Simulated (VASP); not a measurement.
Set up this calculation in VASP 6.6.1, as the native input.

```yaml
Task: single point
Functional: PBE
Potentials_or_basis: VASP PAW PBE potentials, release 64 (Cr_pv, S, Te)
Cutoff: 400 eV
k_mesh: 6 × 6 × 1
Occupations: methfessel-paxton, width 0.2 eV
Spin: no spin polarisation
Dipole_correction: yes
Further_INCAR_settings: ALGO = Normal; EDIFF = 1e-06; NBANDS = 19; NELMDL = -8
```

The structure of CrTeS lies in POSCAR:

```
CrTeS
1.0
    3.2722999743      0.0000000000      0.0000000000
   -1.6361499871      2.8338949066      0.0000000000
    0.0000000000      0.0000000000     30.5502276784
Cr S Te
1 1 1
Direct
    0.3333333333      0.6666666667      0.2994642505
    0.6666666667      0.3333333333      0.3435830365
    0.6666666667      0.3333333333      0.2407431804
```

One way to write it, as run:

INCAR

```
SYSTEM = CrTeS
ALGO = Normal
DIPOL = 0.5 0.5 0.295
EDIFF = 1E-6
ENCUT = 400
GGA = PE
GGA_COMPAT = .FALSE.
IDIPOL = 3
ISIF = 2
ISMEAR = 1
LASPH = .TRUE.
LCHARG = .FALSE.
LDIPOL = .TRUE.
LREAL = .FALSE.
LWAVE = .FALSE.
NBANDS = 19
NELM = 120
NELMDL = -8
PREC = Accurate
SIGMA = 0.2
```

KPOINTS

```
k-points
0
G
  6 6 1
  0 0 0
```

Potentials or basis: VASP PAW PBE potentials, release 64 (Cr_pv, S, Te).

Launch:

```sh
$ cat potpaw_PBE.64/Cr_pv/POTCAR potpaw_PBE.64/S/POTCAR potpaw_PBE.64/Te/POTCAR > POTCAR
$ mpirun -np 1 vasp_std > vasp.out
```

Results of the run:

```
Largest force          : 0.268 eV/Å
Band gap on the k mesh : 0.22 eV (least direct gap 0.73 eV)
```

Caveat: spin-orbit coupling is left out, which moves the levels of the heavy elements.

Run time: 100 s on 1 thread of Intel Xeon 8481C (shared host), peak memory 0.32 GiB.
